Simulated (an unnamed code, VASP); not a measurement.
**Two plane-wave programs on Pb8CS8O**

Contents of INCAR:

```
  ALGO = Normal
  DIPOL = 0.5 0.5 0.275
  EDIFF = 1E-6
  ENCUT = 520
  GGA = PE
  IDIPOL = 3
  ISIF = 2
  ISMEAR = 0
  LASPH = True
  LCHARG = False
  LDIPOL = True
  LREAL = Auto
  LWAVE = False
  NBANDS = 100
  NELM = 100
  PREC = Accurate
  SIGMA = 0.05
```

The input KPOINTS:

```
k-points
0
Gamma
  3 3 1
```

POSCAR

```
Pb8CS8O
1.0
    8.4980431765      0.0000000000      0.0000000000
    0.0000000000      8.4980431765      0.0000000000
    0.0000000000      0.0000000000     20.7166259994
Pb S C O
8 8 1 1
Direct
    0.2500000000      0.2500000000      0.1930816341
    0.2500000000      0.7500000000      0.1930816341
    0.7500000000      0.2500000000      0.1930816341
    0.7500000000      0.7500000000      0.1930816341
    0.0000000000      0.0000000000      0.3242142808
    0.0000000000      0.5000000000      0.3242142808
    0.5000000000      0.0000000000      0.3242142808
    0.5000000000      0.5000000000      0.3242142808
    0.0000000000      0.0000000000      0.1930816341
    0.0000000000      0.5000000000      0.1930816341
    0.5000000000      0.0000000000      0.1930816341
    0.5000000000      0.5000000000      0.1930816341
    0.2500000000      0.2500000000      0.3230985962
    0.2500000000      0.7500000000      0.3230985962
    0.7500000000      0.2500000000      0.3230985962
    0.7500000000      0.7500000000      0.3230985962
    0.5711352933      0.0000000000      0.4091701998
    0.9288647067      0.0000000000      0.4091701998
```

Input for the unnamed code:

```yaml
crystal:
  lattice:
    - [8.4980431765, 0.0, 0.0]
    - [0.0, 8.4980431765, 0.0]
    - [0.0, 0.0, 20.7166259994]
  atoms:
    - { symbol: Pb, position: [0.25, 0.25, 0.1930816341] }
    - { symbol: Pb, position: [0.25, 0.75, 0.1930816341] }
    - { symbol: Pb, position: [0.75, 0.25, 0.1930816341] }
    - { symbol: Pb, position: [0.75, 0.75, 0.1930816341] }
    - { symbol: S, position: [0.0, 0.0, 0.1930816341] }
    - { symbol: S, position: [0.0, 0.5, 0.1930816341] }
    - { symbol: S, position: [0.5, 0.0, 0.1930816341] }
    - { symbol: S, position: [0.5, 0.5, 0.1930816341] }
    - { symbol: Pb, position: [0.0, 0.0, 0.3242142808] }
    - { symbol: Pb, position: [0.0, 0.5, 0.3242142808] }
    - { symbol: Pb, position: [0.5, 0.0, 0.3242142808] }
    - { symbol: Pb, position: [0.5, 0.5, 0.3242142808] }
    - { symbol: S, position: [0.25, 0.25, 0.3230985962] }
    - { symbol: S, position: [0.25, 0.75, 0.3230985962] }
    - { symbol: S, position: [0.75, 0.25, 0.3230985962] }
    - { symbol: S, position: [0.75, 0.75, 0.3230985962] }
    - { symbol: C, position: [0.5711352933, 0.0, 0.4091701998] }
    - { symbol: O, position: [0.9288647067, 0.0, 0.4091701998] }
basis:
  ecutwfc: 420
kpoints:
  mp_grid: { grid: [3, 3, 1] }
hamiltonian:
  xc: pbe
scf:
  occupations: { method: gaussian, width: 0.05 }
output:
  forces: true
  eigenvalues: true
efield:
  axis: 3
  dipole_correction: true
  ramp_width: 0.04
```

Alike in both runs: task single point; functional PBE; k mesh 3 × 3 × 1; occupations gaussian, width 0.05 eV; no spin polarisation.

|  | VASP | unnamed code |
| --- | --- | --- |
| version | VASP 6.6.1 | unnamed code |
| potentials or method | VASP PAW PBE potentials, release 64 (Pb_d, S, C, O) | scalar-relativistic, plane waves, PAW |
| plane-wave cutoff (eV) | 520 | 420 |
| valence electrons in the cell | 170 | 170 |

|  | VASP | unnamed code | unnamed code less VASP |
| --- | --- | --- | --- |
| gap on the k mesh at the Fermi level (eV) | none | none | - |
| rms of the force components (eV/Å) | 1.410 | 1.429 | +0.0188 |

A gap of «none» marks a metal or a gap that the smearing closes.

Spin-orbit coupling is off throughout.

Time and hardware:

- unnamed code: 29 s of wall time on 4 threads of an Arm Neoverse V1, started by `dft run input.yaml --threads 4 --pin off --max-ram 12288MiB --backend cpu --events-out ev --progress --plain --runs-dir out`.

Each time is that of a single run on a shared host, so it is rough. A time includes anything else that the run computed. The unnamed code was a development build.
